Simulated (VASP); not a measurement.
# TiO (F-43m) in VASP: settings compared, part 2 of 2

VASP 6.6.1.

### 3 Single point, r2SCAN0

The input, POSCAR:

```
TiO
1.0
    0.0000000000      2.4692916300      2.4692916300
    2.4692916300      0.0000000000      2.4692916300
    2.4692916300      2.4692916300      0.0000000000
Ti O
1 1
Direct
    0.0000000000      0.0000000000      0.0000000000
    0.2500000000      0.2500000000      0.2500000000
```

The input, INCAR.step1:

```
SYSTEM = TiO
PREC = Accurate
ENCUT = 580
EDIFF = 1E-5
ISMEAR = -1
SIGMA = 0.05
LREAL = .FALSE.
LASPH = .TRUE.
NELM = 120
ALGO = Normal
ISIF = 2
LWAVE = .TRUE.
LCHARG = .FALSE.
NBANDS = 16
GGA = PE
GGA_COMPAT = .FALSE.
```

The input, INCAR.step2:

```
SYSTEM = TiO
PREC = Accurate
ENCUT = 580
EDIFF = 1E-6
ISMEAR = -1
SIGMA = 0.05
LREAL = .FALSE.
LASPH = .TRUE.
NELM = 120
ALGO = Normal
ISIF = 2
LWAVE = .FALSE.
LCHARG = .FALSE.
METAGGA = R2SCAN
LHFCALC = .TRUE.
AEXX = 0.25
LMIXTAU = .TRUE.
PRECFOCK = Normal
NBANDS = 16
ISTART = 1
GGA_COMPAT = .FALSE.
```

The input, KPOINTS:

```
Automatic mesh
0
G
  5 5 5
  0 0 0
```

Potentials or basis: VASP PAW PBE potentials, release 64 (Ti_sv, O).

Run with:

```sh
> cat potpaw_PBE.64/Ti_sv/POTCAR potpaw_PBE.64/O/POTCAR > POTCAR
> cp INCAR.step1 INCAR
> mpirun -np 1 vasp_std > vasp.out
> cp INCAR.step2 INCAR
> mpirun -np 1 vasp_std > vasp.out
```

OUTCAR:

```text
SYSTEM = TiO
   PREC = Accurate
   ENCUT = 580
   EDIFF = 1E-6
   ISMEAR = -1
   LREAL = .FALSE.
   LASPH = .TRUE.
   NELM = 120
   ISIF = 2
   METAGGA = R2SCAN
   LHFCALC = .TRUE.
   AEXX = 0.25
   PRECFOCK = Normal
   ISTART = 1

 ion  position               nearest neighbor table
   1  0.000  0.000  0.000-   2 2.14   2 2.14   2 2.14   2 2.14
   2  0.250  0.250  0.250-   1 2.14   1 2.14   1 2.14   1 2.14

  LATTYP: Found a face centered cubic cell.
 ALAT       =     4.9385832600

  Lattice vectors:

 A1 = (   0.0000000000,   2.4692916300,   2.4692916300)
 A2 = (   2.4692916300,   0.0000000000,   2.4692916300)
 A3 = (   2.4692916300,   2.4692916300,   0.0000000000)

Analysis of symmetry for initial positions (statically):
=====================================================================
 Subroutine PRICEL returns:
 Original cell was already a primitive cell.

 Routine SETGRP: Setting up the symmetry group for a
 face centered cubic supercell.

 Subroutine GETGRP returns: Found 24 space group operations
 (whereof 24 operations were pure point group operations)
 out of a pool of 48 trial point group operations.

The static configuration has the point symmetry T_d .

Analysis of symmetry for dynamics (positions and initial velocities):
=====================================================================
 Subroutine PRICEL returns:
 Original cell was already a primitive cell.

 Routine SETGRP: Setting up the symmetry group for a
 face centered cubic supercell.

 Subroutine GETGRP returns: Found 24 space group operations
 (whereof 24 operations were pure point group operations)
 out of a pool of 48 trial point group operations.

The dynamic configuration has the point symmetry T_d .

 Subroutine INISYM returns: Found 24 space group operations
[... 105 lines left out ...]
  Thomas-Fermi vector in A             =   2.504065
   LORBIT       =      0    0 simple, 1 ext, 2 COOP (PROOUT), +10 PAW based schemes
   METAGGA = R2SCAN    functional components
   LHFCALC =     T    Hartree Fock is set to
   PRECFOCK=normal    Normal, Fast or Accurate (Low or Medium for compatibility)
   ENCUT4O =  -1.0   cutoff for four orbital integrals eV
   NKREDX  =     1    reduce k-point grid by
   NKREDY  =     1    reduce k-point grid by
   NKREDZ  =     1    reduce k-point grid by
   AEXX    =    0.2500 exact exchange contribution
   HFSCREEN=    0.0000 screening length (either q_TF or 0.3 A-1)
   HFSCREENC=   0.0000 screening length for correlation (either q_TF or 0.3 A-1)
   ENCUTFOCK=  -1.0 apply spherical cutoff to Coloumb kernel
   IVDW    =     0    specifies the selected vdW correction
   LEPSILON=     F    determine dielectric tensor
   LRPA    =     F    only Hartree local field effects (RPA)
 non-spin polarized calculation
  energy-cutoff  :      580.00
  volume of cell :       30.11
 maximum number of plane-waves:       966
  NGX = 24; NGY = 24; NGZ = 24

 number of electron      18.0000007 magnetization

 Free energy of the ion-electron system (eV)
  ---------------------------------------------------
  ext. energy  EPLUGINS =         0.00000000
  ---------------------------------------------------
  free energy    TOTEN  =       -26.79744482 eV

  energy without entropy =      -26.79742451  energy(sigma->0) =      -26.79743467

 E-fermi :   6.7723     XC(G=0):  -8.6284

 val. band max:        6.3100649886   @ k =  -0.2000   0.2000   0.0000
 cond. band min:       7.2719191897   @ k =  -0.4000   0.4000   0.2000
 fundamental gap:      0.9618542012
 Fermi energy:         6.7723124832

 k-point     1 :       0.0000    0.0000    0.0000
  band No.  band energies     occupation
      1     -59.2066      2.00000
      2     -32.9928      2.00000
      3     -32.9928      2.00000
      4     -32.9927      2.00000
      5     -17.4515      2.00000
      6      -1.3378      2.00000
[... 167 lines left out ...]
      3     -33.0757      2.00000
      4     -33.0366      2.00000
      5     -16.9916      2.00000
      6      -1.7649      2.00000
[... 8 lines left out ...]
     15      15.6396      0.00000
     16      17.0051      0.00000

------------------------ aborting loop because EDIFF is reached ----------------------------------------

  FORCE on cell =-STRESS in cart. coord.  units (eV):
  Direction    XX          YY          ZZ          XY          YZ          ZX
  --------------------------------------------------------------------------------------
  -------------------------------------------------------------------------------------
  Total       -5.2009009     -5.2009009     -5.2009009     -0.0000000     -0.0000000     -0.0000000
  in kB     -276.7209308   -276.7209308   -276.7209308     -0.0000000     -0.0000000     -0.0000000
  external PRESSURE =    -276.7209308 kB  Pullay stress =       0.0000000 kB

 VOLUME and BASIS-vectors are now :
 -----------------------------------------------------------------------------
  energy-cutoff  :      580.00
  volume of cell :       30.11
      direct lattice vectors                 reciprocal lattice vectors
     0.000000000  2.469291630  2.469291630    -0.202487221  0.202487221  0.202487221
     2.469291630  0.000000000  2.469291630     0.202487221 -0.202487221  0.202487221
     2.469291630  2.469291630  0.000000000     0.202487221  0.202487221 -0.202487221

 POSITION                                       TOTAL-FORCE (eV/Angst)
 -----------------------------------------------------------------------------------
      0.00000      0.00000      0.00000        -0.000000     -0.000000     -0.000000
      1.23465      1.23465      1.23465         0.000000      0.000000      0.000000
 -----------------------------------------------------------------------------------
    total drift:                                0.000020      0.000000      0.000009

  FREE ENERGIE OF THE ION-ELECTRON SYSTEM (eV)
  ---------------------------------------------------
  free  energy   TOTEN  =       -26.7974448232 eV

  energy  without entropy=      -26.7974245137  energy(sigma->0) =      -26.79743467
```

OSZICAR.step1:

```text
N       E                     dE             d eps       ncg     rms          rms(c)
DAV:   1     0.175730256428E+03    0.17573E+03   -0.97929E+03   320   0.137E+03
DAV:   2    -0.727419174831E+01   -0.18300E+03   -0.17346E+03   336   0.375E+02
DAV:   3    -0.209473186623E+02   -0.13673E+02   -0.13345E+02   432   0.103E+02
DAV:   4    -0.214053811103E+02   -0.45806E+00   -0.45782E+00   424   0.171E+01
DAV:   5    -0.214119289679E+02   -0.65479E-02   -0.65478E-02   400   0.199E+00    0.141E+01
DAV:   6    -0.179433107091E+02    0.34686E+01   -0.31840E+01   408   0.537E+01    0.951E+00
DAV:   7    -0.168541324768E+02    0.10892E+01   -0.47179E+00   424   0.240E+01    0.290E+00
DAV:   8    -0.168013083333E+02    0.52824E-01   -0.45027E-01   352   0.688E+00    0.131E+00
DAV:   9    -0.167958956999E+02    0.54126E-02   -0.20369E-01   400   0.507E+00    0.996E-01
DAV:  10    -0.167840875590E+02    0.11808E-01   -0.51887E-02   392   0.238E+00    0.224E-01
DAV:  11    -0.167839915666E+02    0.95992E-04   -0.26670E-03   424   0.526E-01    0.123E-01
DAV:  12    -0.167838949452E+02    0.96621E-04   -0.40348E-04   352   0.176E-01    0.101E-01
DAV:  13    -0.167837505951E+02    0.14435E-03   -0.40722E-04   416   0.204E-01    0.104E-02
DAV:  14    -0.167837514931E+02   -0.89802E-06   -0.72642E-06   280   0.272E-02
   1 F= -.16783751E+02 E0= -.16771411E+02  d E =-.246808E-01
```

It took 28 min on 1 thread of Oxide Virtual Turin-like, shared host; peak memory 0.15 GiB.

What came out:

- Free energy: -26.7974 eV
- Pressure: -27.7 GPa
- Band gap on the k mesh: 0.96 eV (least direct gap 1.06 eV)

Levels at points of the mesh, in eV from the valence-band top:
| k point | band 6 | band 7 | band 8 | band 9 | band 10 | band 11 | band 12 | band 13 |
| --- | --- | --- | --- | --- | --- | --- | --- | --- |
| (0.00, 0.00, 0.00) | -7.65 | -7.65 | -7.65 | -1.69 | 1.72 | 1.73 | 3.37 | 3.37 |

Caveat: the k points lie up to 0.44 Å⁻¹ apart; the PAW data sets were made with another functional, which shifts forces and pressure a little; an odd mesh through Γ misses points on the zone boundary, where band edges can lie.

### 4 Single point, r2SCANh

POSCAR is that of step 3.

The input, INCAR.step1:

```
SYSTEM = TiO
  PREC = Accurate
  ENCUT = 580
  EDIFF = 1E-5
  ISMEAR = -1
  SIGMA = 0.05
  LREAL = .False.
  LASPH = .True.
  NELM = 120
  ALGO = Normal
  ISIF = 2
  LWAVE = .True.
  NBANDS = 16
  GGA = PE
  GGA_COMPAT = .False.
```

The input, INCAR.step2:

```
SYSTEM = TiO
  PREC = Accurate
  ENCUT = 580
  EDIFF = 1E-6
  ISMEAR = -1
  SIGMA = 0.05
  LREAL = .False.
  LASPH = .True.
  NELM = 120
  ALGO = Normal
  ISIF = 2
  LWAVE = .False.
  LCHARG = .True.
  METAGGA = R2SCAN
  LHFCALC = .True.
  AEXX = 0.1
  LMIXTAU = .True.
  PRECFOCK = Normal
  LELF = .True.
  LVHAR = .True.
  NBANDS = 16
  ISTART = 1
  GGA_COMPAT = .False.
```

The input, KPOINTS:

```
Automatic mesh
0
Gamma
  5 5 5
  0 0 0
```

Run with:

```sh
> cat potpaw_PBE.64/Ti_sv/POTCAR potpaw_PBE.64/O/POTCAR > POTCAR
> cp INCAR.step1 INCAR
> mpirun -np 1 vasp_std > vasp.out
> cp INCAR.step2 INCAR
> mpirun -np 1 vasp_std > vasp.out
```

Run time: 24 min. Hardware: 1 thread of Oxide Virtual Turin-like, shared host; peak memory 0.14 GiB.

Results (log left out):

```yaml
Free_energy: -24.5584 eV
Pressure: -25.7 GPa
Band_gap_on_the_k_mesh: zero (bands 9 and 10 overlap by 0.19 eV)
```

Levels at points of the mesh, in eV from the Fermi level:
```csv
k point,band 6,band 7,band 8,band 9,band 10,band 11,band 12,band 13
"(0.00, 0.00, 0.00)",-7.19,-7.19,-7.19,-1.71,0.70,0.70,2.59,2.59
```

Caveat: the k points lie up to 0.44 Å⁻¹ apart; the PAW data sets were made with another functional, which shifts forces and pressure a little.

### 5 Overview

| level | cutoff (eV) | share of exact exchange | screening parameter | gap on the mesh (eV) | pressure (GPa) |
| --- | --- | --- | --- | --- | --- |
| PBEsol-based screened hybrid with 25 % exact exchange | 520 | 0.25 | 0.207 1/Å | 0.04 | -29.2 |
| r2SCAN0 | 580 | 0.25 | - | 0.96 | -27.7 |
| r2SCANh | 580 | 0.1 | - | none | -25.7 |

Alike in all rows: task single point; potentials or basis VASP PAW PBE potentials, release 64 (Ti_sv, O); no spin polarisation; cell as given; k mesh 5 × 5 × 5; smearing fermi-dirac 0.05 eV.

Caveats: all runs use coarse meshes; the PAW data sets were made with another functional, which shifts forces and pressure a little; an odd mesh through Γ misses points on the zone boundary, where band edges can lie (at least some runs); the smearing spreads over this small gap (at least some runs).

Total energies depend on the potentials used, so only differences within one code and one set of settings carry meaning.

The gap in the log of VASP goes by the Fermi energy; the results here count the filled bands.